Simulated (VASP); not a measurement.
# Ga (P6_3/mmc) in VASP: a series of runs

Ga is run at these levels: PBEsol; tasks: relaxation of cell and atoms, single point.

Everything below comes from runs of VASP 6.6.1. Logs are shortened: lines on timing, memory, paths and dates and some standing lists are left out, and cuts for length are marked.

## 1. The cell of the first run

The structure is hexagonal, space group P6_3/mmc (No. 194). Conventional cell: a = 2.770 Å, b = 2.770 Å, c = 4.523 Å, α = 90.00°, β = 90.00°, γ = 120.00°. Within 3.7 Å of Ga (site symmetry -6m2) lie 12 Ga at 2.77 Å.

This isn't the form of Ga at room conditions, which is orthorhombic.

## 2. Relaxation of cell and atoms, PBEsol, target pressure 60 GPa, at which the enthalpy is minimised

INCAR reads:

```
SYSTEM = Ga
  ALGO = Normal
  EDIFF = 1E-7
  EDIFFG = -0.01
  ENCUT = 500
  GGA = PS
  GGA_COMPAT = .False.
  IBRION = 2
  ISIF = 3
  ISMEAR = -1
  LASPH = .True.
  LCHARG = .False.
  LREAL = .False.
  LWAVE = .False.
  NELM = 120
  NELMIN = 4
  NSW = 60
  PREC = Accurate
  PSTRESS = 600.0
  SIGMA = 0.1
```

KPOINTS reads:

```
k-points
0
Gamma
  10 10 6
  0 0 0
```

POSCAR reads:

```
Ga
1.0
    2.7700000000      0.0000000000      0.0000000000
   -1.3850000000      2.3988903685      0.0000000000
    0.0000000000      0.0000000000      4.5234100000
Ga
2
Direct
    0.3333333333      0.6666666667      0.2500000000
    0.6666666667      0.3333333333      0.7500000000
```

Potentials or basis: VASP PAW PBE potentials, release 64 (Ga_d).

Command:

```sh
$ cat potpaw_PBE.64/Ga_d/POTCAR > POTCAR
$ mpirun -np 1 vasp_std > vasp.out
```

OUTCAR:

```text
SYSTEM = Ga
   EDIFF = 1E-7
   EDIFFG = -0.01
   ENCUT = 500
   GGA = PS
   IBRION = 2
   ISIF = 3
   ISMEAR = -1
   LASPH = .True.
   LREAL = .False.
   NELM = 120
   NELMIN = 4
   NSW = 60
   PREC = Accurate
   PSTRESS = 600.0

 ion  position               nearest neighbor table
   1  0.333  0.667  0.250-   2 2.77   2 2.77   2 2.77   2 2.77   2 2.77   2 2.77
   2  0.667  0.333  0.750-   1 2.77   1 2.77   1 2.77   1 2.77   1 2.77   1 2.77

  LATTYP: Found a hexagonal cell.
 ALAT       =     2.7700000000
 C/A-ratio  =     1.6330000000

  Lattice vectors:

 A1 = (   2.7700000000,   0.0000000000,   0.0000000000)
 A2 = (  -1.3850000000,   2.3988903685,   0.0000000000)
 A3 = (   0.0000000000,   0.0000000000,   4.5234100000)

Analysis of symmetry for initial positions (statically):
=====================================================================
 Subroutine PRICEL returns:
 Original cell was already a primitive cell.

 Routine SETGRP: Setting up the symmetry group for a
 hexagonal supercell.

 Subroutine GETGRP returns: Found 24 space group operations
 (whereof 12 operations were pure point group operations)
 out of a pool of 24 trial point group operations.

The static configuration has the point symmetry D_3d.
 The point group associated with its full space group is D_6h.

Analysis of symmetry for dynamics (positions and initial velocities):
=====================================================================
 Subroutine PRICEL returns:
 Original cell was already a primitive cell.

 Routine SETGRP: Setting up the symmetry group for a
 hexagonal supercell.

 Subroutine GETGRP returns: Found 24 space group operations
 (whereof 12 operations were pure point group operations)
 out of a pool of 24 trial point group operations.

The dynamic configuration has the point symmetry D_3d.
 The point group associated with its full space group is D_6h.

 Subroutine INISYM returns: Found 24 space group operations
 (whereof 12 operations are pure point group operations),
 and found     1 'primitive' translations

----------------------------------------------------------------------------------------

                                     Primitive cell

  volume of cell :      30.0577

  direct lattice vectors                    reciprocal lattice vectors
     2.770000000  0.000000000  0.000000000     0.361010830  0.208429700  0.000000000
    -1.385000000  2.398890369  0.000000000     0.000000000  0.416859400  0.000000000
     0.000000000  0.000000000  4.523410000     0.000000000  0.000000000  0.221072156

  length of vectors
     2.770000000  2.770000000  4.523410000     0.416859400  0.416859400  0.221072156

  position of ions in fractional coordinates (direct lattice)
     0.333333333  0.666666667  0.250000000
     0.666666667  0.333333333  0.750000000

  ion indices of the primitive-cell ions
   primitive index   ion index
                 1           1
                 2           2

----------------------------------------------------------------------------------------

 KPOINTS: k-points

Automatic generation of k-mesh.
 Grid dimensions read from file:
 generate k-points for:   10   10    6

 Generating k-lattice:

  Cartesian coordinates                     Fractional coordinates (reciprocal lattice)
     0.036101083  0.020842970  0.000000000     0.100000000 -0.000000000  0.000000000
     0.000000000  0.041685940  0.000000000     0.000000000  0.100000000  0.000000000
     0.000000000  0.000000000  0.036845359     0.000000000  0.000000000  0.166666667

  Length of vectors
     0.041685940  0.041685940  0.036845359

  Shift w.r.t. Gamma in fractional coordinates (k-lattice)
     0.000000000  0.000000000  0.000000000

 Subroutine IBZKPT returns following result:
 ===========================================

 Found     56 irreducible k-points:

 Following reciprocal coordinates:
            Coordinates               Weight
  0.000000  0.000000  0.000000      1.000000
  0.100000  0.000000  0.000000      6.000000
  0.200000  0.000000  0.000000      6.000000
  0.300000  0.000000  0.000000      6.000000
  0.400000 -0.000000  0.000000      6.000000
  0.500000  0.000000  0.000000      3.000000
[... 16 lines left out ...]
  0.300000  0.100000  0.166667     24.000000
  0.400000  0.100000  0.166667     24.000000
 [... further k-points ...]
   k-points           NKPTS =     56   k-points in BZ     NKDIM =     56   number of bands    NBANDS=     17
   number of dos      NEDOS =    301   number of ions     NIONS =      2
   total plane-waves  NPLWV =  14400
   dimension x,y,z NGX =    20 NGY =   20 NGZ =   36
   dimension x,y,z NGXF=    40 NGYF=   40 NGZF=   72
   ions per type =               2
   NGX,Y,Z   is equivalent  to a cutoff of  12.00, 12.00, 13.23 a.u.
   NGXF,Y,Z  is equivalent  to a cutoff of  24.01, 24.01, 26.46 a.u.
 SYSTEM =  Ga
   PREC   = accura    normal or accurate (medium, high low for compatibility)
   ISTART =      0    job   : 0-new  1-cont  2-samecut
   ICHARG =      2    charge: 1-file 2-atom 10-const
   ISPIN  =      1    spin polarized calculation?
   LNONCOLLINEAR =      F non collinear calculations
   LSORBIT =      F    spin-orbit coupling
   LASPH  =      T    aspherical Exc in radial PAW
   ENCUT  =  500.0 eV  36.75 Ry    6.06 a.u.   5.05  5.05  8.25*2*pi/ulx,y,z
   NELM   =    120;   NELMIN=  4; NELMDL= -5     # of ELM steps
   EDIFF  = 0.1E-06   stopping-criterion for ELM
   LREAL  =      F    real-space projection
   EDIFFG = -.1E-01   stopping-criterion for IOM
   NSW    =     60    number of steps for IOM
   IBRION =      2    ionic relax: 0-MD 1-quasi-New 2-CG
   NFREE  =      1    steps in history (QN), initial steepest desc. (CG)
   ISIF   =      3    stress and relaxation
   ISYM   =      2    0-nonsym 1-usesym 2-fastsym
   POTIM  = 0.5000    time-step for ionic-motion
   TEBEG  =    0.0;   TEEND  =   0.0 temperature during run
   PSTRESS=  600.0 pullay stress
   NELECT =      26.0000    total number of electrons
   NUPDOWN=      -1.0000    fix difference up-down
   EMIN   =  10.00;   EMAX   =-10.00  energy-range for DOS
   EFERMI =   0.00;   METHOD = LEGACY
   ISMEAR =    -1;   SIGMA  =   0.10  broadening in eV -4-tet -1-fermi 0-gaus
   EFERMI_NEDOS =   21; number of points for ismear=-14 and -15
   IALGO  =     38    algorithm
   IMIX   =      4    mixing-type and parameters
     AMIX     =   0.40;   BMIX     =  1.00
     AMIX_MAG =   1.60;   BMIX_MAG =  1.00
  volume/ion in A,a.u.               =      15.03       101.42
  Fermi-wavevector in a.u.,A,eV,Ry     =   1.559842  2.947674 33.104426  2.433107
  Thomas-Fermi vector in A             =   2.663141
   LORBIT       =      0    0 simple, 1 ext, 2 COOP (PROOUT), +10 PAW based schemes
   GGA     = PS    functional components
   LHFCALC =     F    Hartree Fock is set to
   AEXX    =    0.0000 exact exchange contribution
   IVDW    =     0    specifies the selected vdW correction
   LEPSILON=     F    determine dielectric tensor
   LRPA    =     F    only Hartree local field effects (RPA)
 conjugate gradient relaxation of ions
 non-spin polarized calculation
  energy-cutoff  :      500.00
  volume of cell :       30.06
 maximum number of plane-waves:       777
   NGX = 11   NGY = 11   NGZ = 17

--------------------------------------- Ionic step        1  -------------------------------------------

 number of electron      25.9999997 magnetization

 Free energy of the ion-electron system (eV)
  ---------------------------------------------------
  ext. energy  EPLUGINS =         0.00000000
  ---------------------------------------------------
  free energy    TOTEN  =        -6.44056128 eV

  energy without entropy =       -6.42190135  energy(sigma->0) =       -6.43123132

 E-fermi :   7.9101     XC(G=0): -12.3444

 val. band max:        7.7532140946   @ k =   0.4000   0.1000   0.0000
 cond. band min:       7.9296449939   @ k =   0.4000   0.2000   0.0000
 fundamental gap:      0.1764308993
 Fermi energy:         7.9100940736

 k-point     1 :       0.0000    0.0000    0.0000
  band No.  band energies     occupation
      1      -7.5635      2.00000
      2      -7.3664      2.00000
      3      -7.3358      2.00000
      4      -7.3358      2.00000
      5      -7.2935      2.00000
      6      -7.2935      2.00000
[... 457 lines left out ...]
      4      -7.3494      2.00000
      5      -7.3054      2.00000
      6      -7.1697      2.00000
[... 9 lines left out ...]
     16      11.5157      0.00000
     17      13.7044      0.00000

 [... further k-points ...]

------------------------ aborting loop because EDIFF is reached ----------------------------------------

  FORCE on cell =-STRESS in cart. coord.  units (eV):
  Direction    XX          YY          ZZ          XY          YZ          ZX
  --------------------------------------------------------------------------------------
  -------------------------------------------------------------------------------------
  Total        2.5559104      2.5559104      3.6745896      0.0000000      0.0000000      0.0000000
  in kB      136.2385725    136.2385725    195.8679165      0.0000000      0.0000000      0.0000000
  external PRESSURE =    -443.8849795 kB  Pullay stress =     600.0000000 kB
[... 97 lines left out ...]
  energy  without entropy=       -5.4327557802  energy(sigma->0) =       -5.44030744

  enthalpy is  TOTEN    =         3.8551790235 eV   P V=        9.3030381297

[... ionic steps 4 to 7 ...]

--------------------------------------- Ionic step        8  -------------------------------------------

 number of electron      26.0000010 magnetization

------------------------ aborting loop because EDIFF is reached ----------------------------------------
[... 71 lines left out ...]
--------------------------------------- Ionic step       10  -------------------------------------------

 number of electron      26.0000010 magnetization

 Free energy of the ion-electron system (eV)
  ---------------------------------------------------
  ext. energy  EPLUGINS =         0.00000000
  ---------------------------------------------------
  free energy    TOTEN  =        -5.18727908 eV

  energy without entropy =       -5.17221745  energy(sigma->0) =       -5.17974826

 E-fermi :  10.8114     XC(G=0): -13.6239

 val. band max:       10.7875286435   @ k =   0.4000   0.2000   0.1667
 cond. band min:      10.9626225272   @ k =   0.4000   0.1000   0.0000
 fundamental gap:      0.1750938837
 Fermi energy:        10.8114071198

 k-point     1 :       0.0000    0.0000    0.0000
  band No.  band energies     occupation
      1      -5.4916      2.00000
      2      -5.0829      2.00000
      3      -5.0085      2.00000
      4      -5.0085      2.00000
      5      -4.9386      2.00000
      6      -4.9386      2.00000
[... 457 lines left out ...]
      4      -5.0325      2.00000
      5      -4.9845      2.00000
      6      -4.7504      2.00000
[... 9 lines left out ...]
     16      15.1101      0.00000
     17      17.3038      0.00000

 [... further k-points ...]

------------------------ aborting loop because EDIFF is reached ----------------------------------------

  FORCE on cell =-STRESS in cart. coord.  units (eV):
  Direction    XX          YY          ZZ          XY          YZ          ZX
  --------------------------------------------------------------------------------------
  -------------------------------------------------------------------------------------
  Total        9.0214701      9.0214701      9.0106855      0.0000000      0.0000000      0.0000000
  in kB      600.2192777    600.2192777    599.5017547      0.0000000      0.0000000      0.0000000
  external PRESSURE =      -0.0198967 kB  Pullay stress =     600.0000000 kB
[... 21 lines left out ...]
  energy  without entropy=       -5.1722174460  energy(sigma->0) =       -5.17974826

  enthalpy is  TOTEN    =         3.8308952086 eV   P V=        9.0181742860

 reached required accuracy - stopping structural energy minimisation
```

Run time: 3.2 min. Hardware: 1 thread of Intel Xeon 8481C, shared host; peak memory 0.16 GiB.

What came out:

* Free energy: -5.1873 eV
* Relaxed volume: 12.04 Å³/atom
* Relaxed cell: a = 2.556 Å, b = 2.556 Å, c = 4.257 Å, α = 90.00°, β = 90.00°, γ = 120.00°
* Space group after relaxing (to 0.1 Å): P6_3/mmc (No. 194)
* Energy change on relaxing (the run minimises the enthalpy): +626.6 meV/atom
* Ionic steps: 10
* Pressure after relaxing: 60.0 GPa
* Band gap on the k mesh: zero (bands 13 and 14 overlap by 9.33 eV)

Step by step:
| step | energy change (eV) | largest force (eV/Å) | pressure (GPa) | volume (Å³) |
| --- | --- | --- | --- | --- |
| 1 | 0.0000 | 0.0000 | 15.61 | 30.06 |
| 2 | 10.5185 | 0.0000 | 378.77 | 15.33 |
| 3 | 0.9927 | 0.0000 | 51.22 | 24.84 |
| 4 | 1.1522 | 0.0000 | 56.52 | 24.37 |
| 5 | 1.2629 | 0.0000 | 60.16 | 24.06 |
| 6 | 1.2216 | 0.0000 | 58.77 | 24.17 |
| 7 | 1.2182 | 0.0000 | 58.84 | 24.18 |
| 8 | 1.2183 | 0.0000 | 58.90 | 24.18 |
| 9 | 1.3093 | 0.0000 | 61.86 | 23.93 |
| 10 | 1.2533 | 0.0000 | 60.00 | 24.08 |

Final structure:
```
Ga
1.0
     2.55572    0.00000    0.00000
    -1.27786    2.21332    0.00000
     0.00000    0.00000    4.25716
Ga
2
Direct
  0.33333 0.66667 0.25000
  0.66667 0.33333 0.75000
```

Levels at points of the mesh, in eV from the Fermi level:
```csv
k point,band 11,band 12,band 13,band 14,band 15,band 16
"(0.00, 0.00, 0.00)",-15.26,-6.97,-5.84,14.24,14.24,16.45
"(0.50, 0.00, 0.00)",-7.27,-6.98,0.55,0.58,2.15,3.16
"(0.00, 0.00, 0.50)",-13.18,-13.18,4.33,4.33,16.08,16.08
"(0.50, 0.00, 0.50)",-5.84,-5.84,-3.97,-3.97,9.04,9.04
```

Caveat: the cell is relaxed towards a set pressure, so the run minimises the enthalpy, not the energy; the volume moved by over 15 % at a fixed basis, so the end points are rough; the PAW data sets were made with another functional, which shifts forces and pressure a little.

## 3. Single point, PBEsol

This run uses another cell than the first one, of 13.00 Å³/atom.

INCAR reads:

```
  ALGO = Normal
  EDIFF = 1E-6
  ENCUT = 500
  GGA = PS
  GGA_COMPAT = F
  ISIF = 2
  ISMEAR = -1
  LASPH = T
  LCHARG = F
  LREAL = F
  LWAVE = F
  NBANDS = 20
  NELM = 120
  PREC = Accurate
  SIGMA = 0.1
```

KPOINTS reads:

```
k-points
0
Gamma
  10 10 6
```

POSCAR reads:

```
Ga
1.0
    2.6195086827      0.0000000000      0.0000000000
   -1.3097543414      2.2685610647      0.0000000000
    0.0000000000      0.0000000000      4.3752015944
Ga
2
Direct
    0.3333333333      0.6666666667      0.2500000000
    0.6666666667      0.3333333333      0.7500000000
```

Potentials or basis: VASP PAW PBE potentials, release 64 (Ga_d).

Command:

```sh
$ cat potpaw_PBE.64/Ga_d/POTCAR > POTCAR
$ mpirun -np 1 vasp_std > vasp.out
```

Run time: 19 s. Hardware: 1 thread of Intel Xeon 8481C, shared host; peak memory 0.15 GiB.

The run converged. Its results:

```yaml
Free_energy: -5.7802 eV
Pressure: 40.3 GPa
Band_gap_on_the_k_mesh: zero (bands 13 and 14 overlap by 8.97 eV)
```

Levels at points of the mesh, in eV from the Fermi level:
```
           k point  band 9  band 10  band 11  band 12  band 13  band 14  band 15  band 16  band 17  band 18
(0.00, 0.00, 0.00)  -15.10   -15.10   -14.60    -6.41    -5.79    13.47    13.47    15.66    15.66    15.91
(0.50, 0.00, 0.00)  -15.05   -15.01    -6.76    -6.68     0.49     0.66     1.75     3.14     6.33    10.76
(0.00, 0.00, 0.50)  -15.20   -15.20   -12.47   -12.47     4.05     4.05    15.17    15.17    15.17    15.17
(0.50, 0.00, 0.50)  -15.03   -15.03    -5.37    -5.37    -3.91    -3.91     8.63     8.63     9.57     9.57
```

Caveat: the cell stands under pressure; the PAW data sets were made with another functional, which shifts forces and pressure a little.

## 4. Relaxation of cell and atoms, PBEsol, target pressure 40 GPa, at which the enthalpy is minimised

INCAR reads:

```
SYSTEM = Ga
  ALGO = Normal
  EDIFF = 1E-7
  EDIFFG = -0.01
  ENCUT = 500
  GGA = PS
  GGA_COMPAT = .False.
  IBRION = 2
  ISIF = 3
  ISMEAR = -1
  LASPH = .True.
  LCHARG = .False.
  LREAL = .False.
  LWAVE = .False.
  NELM = 120
  NELMIN = 4
  NSW = 60
  PREC = Accurate
  PSTRESS = 400.0
  SIGMA = 0.1
```

KPOINTS reads:

```
k-points
0
Gamma
  10 10 6
  0 0 0
```

POSCAR reads:

```
Ga
1.0
    2.7700000000      0.0000000000      0.0000000000
   -1.3850000000      2.3988903685      0.0000000000
    0.0000000000      0.0000000000      4.5234100000
Ga
2
Direct
    0.3333333333      0.6666666667      0.2500000000
    0.6666666667      0.3333333333      0.7500000000
```

Command:

```sh
$ cat potpaw_PBE.64/Ga_d/POTCAR > POTCAR
$ mpirun -np 1 vasp_std > vasp.out
```

Run time: 2.7 min. Hardware: 1 thread of Intel Xeon (Emerald Rapids), shared host; peak memory 0.16 GiB.

It converged, with:

| Quantity | Value |
| --- | --- |
| Free energy | -5.7886 eV |
| Relaxed volume | 13.02 Å³/atom |
| Relaxed cell | a = 2.621 Å, b = 2.621 Å, c = 4.377 Å, α = 90.00°, β = 90.00°, γ = 120.00° |
| Space group after relaxing (to 0.1 Å) | P6_3/mmc (No. 194) |
| Energy change on relaxing (the run minimises the enthalpy) | +326.0 meV/atom |
| Ionic steps | 10 |
| Pressure after relaxing | 40.1 GPa |
| Band gap on the k mesh | zero (bands 13 and 14 overlap by 8.97 eV) |

Step by step:
| step | energy change (eV) | largest force (eV/Å) | pressure (GPa) | volume (Å³) |
| --- | --- | --- | --- | --- |
| 1 | 0.0000 | 0.0000 | 15.61 | 30.06 |
| 2 | 2.7546 | 0.0000 | 108.88 | 21.16 |
| 3 | 0.6111 | 0.0000 | 38.36 | 26.21 |
| 4 | 0.6534 | 0.0000 | 39.91 | 26.04 |
| 5 | 0.6725 | 0.0000 | 40.56 | 25.96 |
| 6 | 0.6651 | 0.0000 | 40.39 | 25.98 |
| 7 | 0.6661 | 0.0000 | 40.47 | 25.98 |
| 8 | 0.6661 | 0.0000 | 40.48 | 25.98 |
| 9 | 0.6357 | 0.0000 | 39.43 | 26.10 |
| 10 | 0.6520 | 0.0000 | 40.06 | 26.03 |

Final structure:
```
Ga
1.0
     2.62071    0.00000    0.00000
    -1.31036    2.26961    0.00000
     0.00000    0.00000    4.37651
Ga
2
Direct
  0.33333 0.66667 0.25000
  0.66667 0.33333 0.75000
```

Levels at points of the mesh, in eV from the Fermi level:
| k point | band 11 | band 12 | band 13 | band 14 | band 15 | band 16 |
| --- | --- | --- | --- | --- | --- | --- |
| (0.00, 0.00, 0.00) | -14.59 | -6.40 | -5.78 | 13.45 | 13.45 | 15.64 |
| (0.50, 0.00, 0.00) | -6.75 | -6.68 | 0.49 | 0.66 | 1.74 | 3.14 |
| (0.00, 0.00, 0.50) | -12.45 | -12.45 | 4.05 | 4.05 | 15.15 | 15.15 |
| (0.50, 0.00, 0.50) | -5.36 | -5.36 | -3.91 | -3.91 | 8.62 | 8.62 |

Caveat: the cell is relaxed towards a set pressure, so the run minimises the enthalpy, not the energy; the PAW data sets were made with another functional, which shifts forces and pressure a little.

## 5. The runs side by side

```tsv
task	cell	gap on the mesh (eV)	pressure (GPa)
relaxation of cell and atoms	relaxed to 60 GPa from a = 2.770, b = 2.770, c = 4.523 Å, angles 90.0, 90.0, 120.0°, 2 atoms	none	60.0
single point	a = 2.620, b = 2.620, c = 4.375 Å, angles 90.0, 90.0, 120.0°, 2 atoms	none	40.3
relaxation of cell and atoms	relaxed to 40 GPa from a = 2.770, b = 2.770, c = 4.523 Å, angles 90.0, 90.0, 120.0°, 2 atoms	none	40.1
```

Alike in all rows: level PBEsol; potentials or basis VASP PAW PBE potentials, release 64 (Ga_d); no spin polarisation; k mesh 10 × 10 × 6; cutoff (eV) 500; smearing fermi-dirac 0.1 eV.

Caveats: the PAW data sets were made with another functional, which shifts forces and pressure a little; the cell is relaxed towards a set pressure, so the run minimises the enthalpy, not the energy (at least some runs); the volume moved by over 15 % at a fixed basis, so the end points are rough (at least some runs); the cell stands under pressure (at least some runs).

Absolute energies hang on the potentials; compare differences alone.

The gap in the log of VASP goes by the Fermi energy; the results here count the filled bands.